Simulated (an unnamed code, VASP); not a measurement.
## Co3Bi in VASP and in the unnamed code

```
CELL_PARAMETERS angstrom
0.00000 3.06161 3.06161
3.06161 0.00000 3.06161
3.06161 3.06161 0.00000
ATOMIC_POSITIONS crystal
Co 0.25000 0.25000 0.25000
Co 0.75000 0.75000 0.75000
Co 0.50000 0.50000 0.50000
Bi 0.00000 0.00000 0.00000
```

Alike in both runs: task single point; functional PBE; k mesh 12 × 12 × 12; occupations gaussian, width 0.1 eV; collinear spin.

|  | VASP | unnamed code |
| --- | --- | --- |
| version | VASP 6.6.1 | unnamed code |
| potentials or method | VASP PAW PBE potentials, release 64 (Co, Bi_d) | scalar-relativistic, plane waves, PAW |
| plane-wave cutoff (eV) | 520 | 420 |
| valence electrons in the cell | 42 | 66 |

The unnamed code gave:

* gap on the k mesh at the Fermi level (eV): none
* pressure (GPa): 0.0
* net moment per atom (μB): 1.07
* size of the moment on the site where the two differ most (μB): 1.41

Which values does VASP return?

gap on the k mesh at the Fermi level (eV): none; pressure (GPa): -0.2; net moment per atom (μB): 1.06; size of the moment on the site where the two differ most (μB): 1.38.

Site moments also hang on the region over which each program counts them. A gap of «none» marks a metal or a gap that the smearing closes. With one functional, cell and mesh, what is left measures potentials, basis and numerics. VASP's potentials hold 42 valence electrons a cell and the unnamed code's 66, so a difference there can come from the potentials and not from the codes.

Spin-orbit coupling is off throughout.

Run times:

- unnamed code: 37 s of wall time on 1 thread of an Arm Neoverse V1, started by `dft run input.yaml --threads 1 --pin off --max-ram 2560MiB --backend cpu --events-out ev --progress --plain --runs-dir out`.

Each run was timed once on a host shared with other jobs, which can slow it. A time includes anything else that the run computed. The unnamed code was a development build.
